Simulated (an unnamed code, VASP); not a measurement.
## Si23BHO48 in VASP and in the unnamed code

```
Si O B H
1.0
     9.83160    0.00000    0.00000
    -4.91580    8.51441    0.00000
     0.00000    0.00000   10.81820
Si O B H
23 48 1 1
Direct
  0.26823 0.00417 0.16395
  0.00004 0.26905 0.33125
  0.23458 0.23881 0.99922
  0.26636 0.99945 0.66581
  0.00372 0.27529 0.82549
  0.22919 0.23559 0.50100
  0.26784 0.50438 0.16740
  0.00540 0.76494 0.33447
  0.23554 0.73653 0.99702
  0.99943 0.76827 0.83300
  0.23454 0.72722 0.50438
  0.76768 0.00314 0.16429
  0.49974 0.27114 0.33524
  0.73831 0.23603 0.99734
  0.76568 0.99901 0.66621
  0.50067 0.26700 0.83230
  0.73178 0.23173 0.49970
  0.76928 0.49952 0.16821
  0.50296 0.77069 0.33290
  0.73774 0.73647 0.00439
  0.76644 0.50018 0.66502
  0.50510 0.76618 0.83613
  0.73840 0.73600 0.49828
  0.06508 0.19667 0.43529
  0.29612 0.36798 0.10995
  0.13885 0.43560 0.27844
  0.20066 0.07204 0.05710
  0.36890 0.30467 0.39756
  0.42952 0.14463 0.22252
  0.07647 0.21987 0.93685
  0.26579 0.36089 0.61203
  0.12922 0.43611 0.75544
  0.20881 0.07261 0.55651
  0.36774 0.29852 0.89152
  0.43128 0.13532 0.72391
  0.07082 0.70032 0.44469
  0.30367 0.87447 0.10162
  0.14169 0.92831 0.27566
  0.20464 0.57303 0.05860
  0.36598 0.79419 0.39469
  0.43344 0.64117 0.22247
  0.06950 0.70861 0.94311
  0.29302 0.86037 0.61229
  0.13454 0.93285 0.77489
  0.20855 0.56320 0.55898
  0.36053 0.78744 0.88357
  0.44952 0.62916 0.72949
  0.56766 0.20397 0.44190
  0.79484 0.36117 0.11102
  0.63925 0.43470 0.27844
  0.70828 0.06831 0.04995
  0.86512 0.29733 0.39196
  0.93135 0.14479 0.21763
  0.57392 0.20909 0.94043
  0.79121 0.36002 0.61172
  0.62949 0.43462 0.77136
  0.70357 0.06625 0.55524
  0.86913 0.30388 0.88771
  0.92977 0.13606 0.72258
  0.57628 0.70966 0.43890
  0.80131 0.86676 0.11421
  0.63614 0.93672 0.27364
  0.70983 0.57041 0.05807
  0.87211 0.79836 0.39132
  0.93519 0.63440 0.22466
  0.57210 0.71197 0.95241
  0.79607 0.86303 0.61063
  0.63540 0.93240 0.77634
  0.70742 0.56921 0.55378
  0.86285 0.79644 0.89062
  0.92925 0.63563 0.72467
  0.21117 0.46200 0.64544
  0.47557 0.56722 0.74120
```

Alike in both runs: task single point; functional r2SCAN; k mesh 1 × 1 × 1; occupations gaussian, width 0.02 eV; no spin polarisation.

```csv
,VASP,unnamed code
version,VASP 6.6.1,unnamed code
potentials or method,"VASP PAW PBE potentials, release 64 (Si, O, B, H)","scalar-relativistic, plane waves, PAW"
plane-wave cutoff (eV),520,500
valence electrons in the cell,384,384
```

```tsv
	VASP	unnamed code	unnamed code less VASP
gap on the k mesh at the Fermi level (eV)	6.35	6.35	+0.004
least direct gap on the mesh (eV)	6.35	6.35	+0.004
```

VASP's potentials were made for PBE, not for r2SCAN. With one functional, cell and mesh, what is left measures potentials, basis and numerics.

How long it took:

- unnamed code: 18 s of wall time on 4 threads of an AMD EPYC 7R13 (Zen 3), started by `dft run input.yaml --threads 4 --pin off --max-ram 16384MiB --backend cpu --events-out ev --progress --plain --runs-dir out`.

Each time is that of a single run on a shared host, so it is rough. A time includes anything else that the run computed. The unnamed code was a development build.
